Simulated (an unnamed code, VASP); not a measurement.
# CsBr in VASP and in the unnamed code

```xyz
2
Lattice="0.0000 4.1366 4.1366 4.1366 0.0000 4.1366 4.1366 4.1366 0.0000" Properties=species:S:1:pos:R:3 pbc="T T T"
Cs    0.0000    0.0000    0.0000
Br    2.0683    2.0683    2.0683
```

Alike in both runs: task single point; functional PBE; k mesh 4 × 4 × 4; no spin polarisation.

|  | VASP | unnamed code |
| --- | --- | --- |
| version | VASP 6.6.1 | unnamed code |
| potentials or method | VASP PAW PBE potentials, release 64 (Cs_sv, Br) | plane waves, PAW |
| plane-wave cutoff (eV) | 500 | 420 |
| occupations | gaussian, width 0.01 eV | fixed |
| valence electrons in the cell | 16 | 16 |

|  | VASP | unnamed code | unnamed code less VASP |
| --- | --- | --- | --- |
| gap on the k mesh at the Fermi level (eV) | 3.93 | 3.93 | +0.002 |
| pressure (GPa) | -0.2 | -0.2 | -0.01 |

Spin-orbit coupling is off throughout.

Run times:

- unnamed code: 1.4 s of wall time on 2 threads of an Intel Xeon Platinum 8259CL (Skylake/Cascade Lake), started by `dft run input.yaml --threads 2 --pin off --max-ram 2764MiB --backend cpu --events-out ev --progress --plain --runs-dir out`.

Each run was timed once on a shared host, so it is rough. A run may also have computed things that aren't shown. The unnamed code was a development build.
